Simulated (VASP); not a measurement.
# CdO (Fm-3m) in VASP: settings compared, part 2 of 2

VASP 6.6.1. The steps go on from the part before.

## (3) Single point, r2SCAN (13.81 Å³/atom)

This run uses another cell than the first one, of 13.81 Å³/atom.

POSCAR

```
CdO
1.0
    0.0000000000      2.3991503795      2.3991503795
    2.3991503795      0.0000000000      2.3991503795
    2.3991503795      2.3991503795      0.0000000000
Cd O
1 1
Direct
    0.0000000000      0.0000000000      0.0000000000
    0.5000000000      0.5000000000      0.5000000000
```

INCAR.step1

```
  PREC = Accurate
  ENCUT = 770
  ISMEAR = -1
  SIGMA = 0.02
  LREAL = False
  LASPH = True
  NELM = 120
  NBANDS = 20
  GGA = PE
  ALGO = Normal
  EDIFF = 1E-5
  LWAVE = True
  LCHARG = False
  GGA_COMPAT = False
```

INCAR.step2

```
  PREC = Accurate
  ENCUT = 770
  EDIFF = 1E-6
  ISMEAR = -1
  SIGMA = 0.02
  LREAL = False
  LASPH = True
  NELM = 120
  ALGO = Normal
  ISIF = 2
  LWAVE = False
  LCHARG = False
  METAGGA = R2SCAN
  LMIXTAU = True
  NBANDS = 20
  ISTART = 1
  GGA_COMPAT = False
```

KPOINTS

```
regular mesh
0
Gamma
  8 8 8
```

Potentials or basis: VASP PAW PBE potentials, release 64 (Cd_sv_GW, O).

Command:

```
$ cat potpaw_PBE.64/Cd_sv_GW/POTCAR potpaw_PBE.64/O/POTCAR > POTCAR
$ cp INCAR.step1 INCAR
$ mpirun -np 1 vasp_std > vasp.out
$ cp INCAR.step2 INCAR
$ mpirun -np 1 vasp_std > vasp.out
```

OUTCAR:

```text
PREC = Accurate
   ENCUT = 770
   EDIFF = 1E-6
   ISMEAR = -1
   LREAL = False
   LASPH = True
   NELM = 120
   ISIF = 2
   METAGGA = R2SCAN
   ISTART = 1

 ion  position               nearest neighbor table
   1  0.000  0.000  0.000-
   2  0.500  0.500  0.500-

  LATTYP: Found a face centered cubic cell.
 ALAT       =     4.7983007590

  Lattice vectors:

 A1 = (   0.0000000000,   2.3991503795,   2.3991503795)
 A2 = (   2.3991503795,   0.0000000000,   2.3991503795)
 A3 = (   2.3991503795,   2.3991503795,   0.0000000000)

Analysis of symmetry for initial positions (statically):
=====================================================================
 Subroutine PRICEL returns:
 Original cell was already a primitive cell.

 Routine SETGRP: Setting up the symmetry group for a
 face centered cubic supercell.

 Subroutine GETGRP returns: Found 48 space group operations
 (whereof 48 operations were pure point group operations)
 out of a pool of 48 trial point group operations.

The static configuration has the point symmetry O_h .

Analysis of symmetry for dynamics (positions and initial velocities):
=====================================================================
 Subroutine PRICEL returns:
 Original cell was already a primitive cell.

 Routine SETGRP: Setting up the symmetry group for a
 face centered cubic supercell.

 Subroutine GETGRP returns: Found 48 space group operations
 (whereof 48 operations were pure point group operations)
 out of a pool of 48 trial point group operations.

The dynamic configuration has the point symmetry O_h .

 Subroutine INISYM returns: Found 48 space group operations
 (whereof 48 operations are pure point group operations),
 and found     1 'primitive' translations

----------------------------------------------------------------------------------------

                                     Primitive cell

  volume of cell :      27.6186

  direct lattice vectors                    reciprocal lattice vectors
     0.000000000  2.399150379  2.399150379    -0.208407111  0.208407111  0.208407111
     2.399150379  0.000000000  2.399150379     0.208407111 -0.208407111  0.208407111
     2.399150379  2.399150379  0.000000000     0.208407111  0.208407111 -0.208407111

  length of vectors
     3.392911005  3.392911005  3.392911005     0.360971705  0.360971705  0.360971705

  position of ions in fractional coordinates (direct lattice)
     0.000000000  0.000000000  0.000000000
     0.500000000  0.500000000  0.500000000

  ion indices of the primitive-cell ions
   primitive index   ion index
                 1           1
                 2           2

----------------------------------------------------------------------------------------

 KPOINTS: regular mesh

Automatic generation of k-mesh.
 Grid dimensions read from file:
 generate k-points for:    8    8    8

 Generating k-lattice:

  Cartesian coordinates                     Fractional coordinates (reciprocal lattice)
    -0.026050889  0.026050889  0.026050889     0.125000000  0.000000000  0.000000000
     0.026050889 -0.026050889  0.026050889     0.000000000  0.125000000  0.000000000
     0.026050889  0.026050889 -0.026050889     0.000000000  0.000000000  0.125000000

  Length of vectors
     0.045121463  0.045121463  0.045121463

  Shift w.r.t. Gamma in fractional coordinates (k-lattice)
     0.000000000  0.000000000  0.000000000

 Subroutine IBZKPT returns following result:
 ===========================================

 Found     29 irreducible k-points:

 Following reciprocal coordinates:
            Coordinates               Weight
  0.000000  0.000000  0.000000      1.000000
  0.125000  0.000000  0.000000      8.000000
  0.250000  0.000000  0.000000      8.000000
  0.375000  0.000000  0.000000      8.000000
  0.500000  0.000000  0.000000      4.000000
  0.125000  0.125000  0.000000      6.000000
[... 16 lines left out ...]
  0.500000  0.250000  0.125000     48.000000
 -0.375000  0.250000  0.125000     24.000000
 [... further k-points ...]
   k-points           NKPTS =     29   k-points in BZ     NKDIM =     29   number of bands    NBANDS=     20
   number of dos      NEDOS =    301   number of ions     NIONS =      2
   total plane-waves  NPLWV =  32768
   dimension x,y,z NGX =    32 NGY =   32 NGZ =   32
   dimension x,y,z NGXF=    64 NGYF=   64 NGZF=   64
   ions per type =               1   1
   NGX,Y,Z   is equivalent  to a cutoff of  15.68, 15.68, 15.68 a.u.
   NGXF,Y,Z  is equivalent  to a cutoff of  31.36, 31.36, 31.36 a.u.
 SYSTEM =  unknown system
   PREC   = accura    normal or accurate (medium, high low for compatibility)
   ISTART =      1    job   : 0-new  1-cont  2-samecut
   ICHARG =      0    charge: 1-file 2-atom 10-const
   ISPIN  =      1    spin polarized calculation?
   LNONCOLLINEAR =      F non collinear calculations
   LSORBIT =      F    spin-orbit coupling
   LASPH  =      T    aspherical Exc in radial PAW
   ENCUT  =  770.0 eV  56.59 Ry    7.52 a.u.   7.68  7.68  7.68*2*pi/ulx,y,z
   NELM   =    120;   NELMIN=  2; NELMDL=  0     # of ELM steps
   EDIFF  = 0.1E-05   stopping-criterion for ELM
   LREAL  =      F    real-space projection
   EDIFFG = 0.1E-04   stopping-criterion for IOM
   NSW    =      0    number of steps for IOM
   IBRION =     -1    ionic relax: 0-MD 1-quasi-New 2-CG
   NFREE  =      0    steps in history (QN), initial steepest desc. (CG)
   ISIF   =      2    stress and relaxation
   ISYM   =      2    0-nonsym 1-usesym 2-fastsym
   POTIM  = 0.5000    time-step for ionic-motion
   TEBEG  =    0.0;   TEEND  =   0.0 temperature during run
   PSTRESS=    0.0 pullay stress
   NELECT =      26.0000    total number of electrons
   NUPDOWN=      -1.0000    fix difference up-down
   EMIN   =  10.00;   EMAX   =-10.00  energy-range for DOS
   EFERMI =   0.00;   METHOD = LEGACY
   ISMEAR =    -1;   SIGMA  =   0.02  broadening in eV -4-tet -1-fermi 0-gaus
   EFERMI_NEDOS =   21; number of points for ismear=-14 and -15
   IALGO  =     38    algorithm
   IMIX   =      4    mixing-type and parameters
     AMIX     =   0.40;   BMIX     =  1.00
     AMIX_MAG =   1.60;   BMIX_MAG =  1.00
  volume/ion in A,a.u.               =      13.81        93.19
  Fermi-wavevector in a.u.,A,eV,Ry     =   1.604471  3.032010 35.025838  2.574326
  Thomas-Fermi vector in A             =   2.700970
   LORBIT       =      0    0 simple, 1 ext, 2 COOP (PROOUT), +10 PAW based schemes
   METAGGA = R2SCAN    functional components
   LHFCALC =     F    Hartree Fock is set to
   AEXX    =    0.0000 exact exchange contribution
   IVDW    =     0    specifies the selected vdW correction
   LEPSILON=     F    determine dielectric tensor
   LRPA    =     F    only Hartree local field effects (RPA)
 non-spin polarized calculation
  energy-cutoff  :      770.00
  volume of cell :       27.62
 maximum number of plane-waves:      1363
   NGX = 15   NGY = 15   NGZ = 15

 number of electron      25.9999996 magnetization

 Free energy of the ion-electron system (eV)
  ---------------------------------------------------
  ext. energy  EPLUGINS =         0.00000000
  ---------------------------------------------------
  free energy    TOTEN  =       -28.63475621 eV

  energy without entropy =      -28.63445204  energy(sigma->0) =      -28.63460413

 E-fermi :   3.9518     XC(G=0): -12.1746

 val. band max:        3.9065935523   @ k =   0.5000   0.0000   0.0000
 cond. band min:       5.1717580868   @ k =   0.1250   0.0000   0.0000
 fundamental gap:      1.2651645345
 Fermi energy:         3.9517728837

 k-point     1 :       0.0000    0.0000    0.0000
  band No.  band energies     occupation
      1     -99.2574      2.00000
      2     -59.4353      2.00000
      3     -59.4353      2.00000
      4     -59.4353      2.00000
      5     -13.9358      2.00000
      6      -2.9146      2.00000
[... 12 lines left out ...]
     19      22.3246      0.00000
     20      22.3246      0.00000

 k-point     2 :       0.1250    0.0000    0.0000
  band No.  band energies     occupation
      1     -99.2572      2.00000
      2     -59.4371      2.00000
      3     -59.4356      2.00000
      4     -59.4356      2.00000
      5     -13.8497      2.00000
      6      -2.9625      2.00000
[... 12 lines left out ...]
     19      22.7666      0.00000
     20      22.7666      0.00000
[... 465 lines left out ...]
      3     -59.4398      2.00000
      4     -59.4378      2.00000
      5     -13.3803      2.00000
      6      -3.2575      2.00000
[... 12 lines left out ...]
     19      24.6965      0.00000
     20      26.1626      0.00000

 k-point    24 :      -0.3750    0.2500    0.1250
  band No.  band energies     occupation
      1     -99.2565      2.00000
      2     -59.4457      2.00000
      3     -59.4402      2.00000
      4     -59.4382      2.00000
      5     -13.3190      2.00000
      6      -3.3267      2.00000
[... 12 lines left out ...]
     19      23.6165      0.00000
     20      26.7193      0.00000

 [... further k-points ...]
[... 5 lines left out ...]
  --------------------------------------------------------------------------------------
  -------------------------------------------------------------------------------------
  Total       -1.3557494     -1.3557494     -1.3557494      0.0000000      0.0000000      0.0000000
  in kB      -78.6479834    -78.6479834    -78.6479834      0.0000000      0.0000000      0.0000000
  external PRESSURE =     -78.6479834 kB  Pullay stress =       0.0000000 kB

 VOLUME and BASIS-vectors are now :
 -----------------------------------------------------------------------------
  energy-cutoff  :      770.00
  volume of cell :       27.62
      direct lattice vectors                 reciprocal lattice vectors
     0.000000000  2.399150379  2.399150379    -0.208407111  0.208407111  0.208407111
     2.399150379  0.000000000  2.399150379     0.208407111 -0.208407111  0.208407111
     2.399150379  2.399150379  0.000000000     0.208407111  0.208407111 -0.208407111

 POSITION                                       TOTAL-FORCE (eV/Angst)
 -----------------------------------------------------------------------------------
      0.00000      0.00000      0.00000         0.000000     -0.000000      0.000000
      2.39915      2.39915      2.39915        -0.000000      0.000000     -0.000000
 -----------------------------------------------------------------------------------
    total drift:                                0.000000     -0.000000     -0.000000

  FREE ENERGIE OF THE ION-ELECTRON SYSTEM (eV)
  ---------------------------------------------------
  free  energy   TOTEN  =       -28.6347562148 eV

  energy  without entropy=      -28.6344520447  energy(sigma->0) =      -28.63460413
```

Wall time 81 s (1 thread of Intel Xeon Platinum 8259CL at 2.50GHz (Skylake/Cascade Lake), shared host); peak memory 0.21 GiB.

Results:

```yaml
Free_energy: -28.6348 eV
Pressure: -7.9 GPa
Band_gap_on_the_k_mesh: zero (bands 13 and 14 overlap by 0.02 eV)
```

Caveat: the cell stands under tension; semilocal functionals underestimate gaps, and a narrow one can read as zero; the PAW data sets were made with another functional, which shifts forces and pressure a little.

The gap in the log of VASP goes by the Fermi energy; the results here count the filled bands.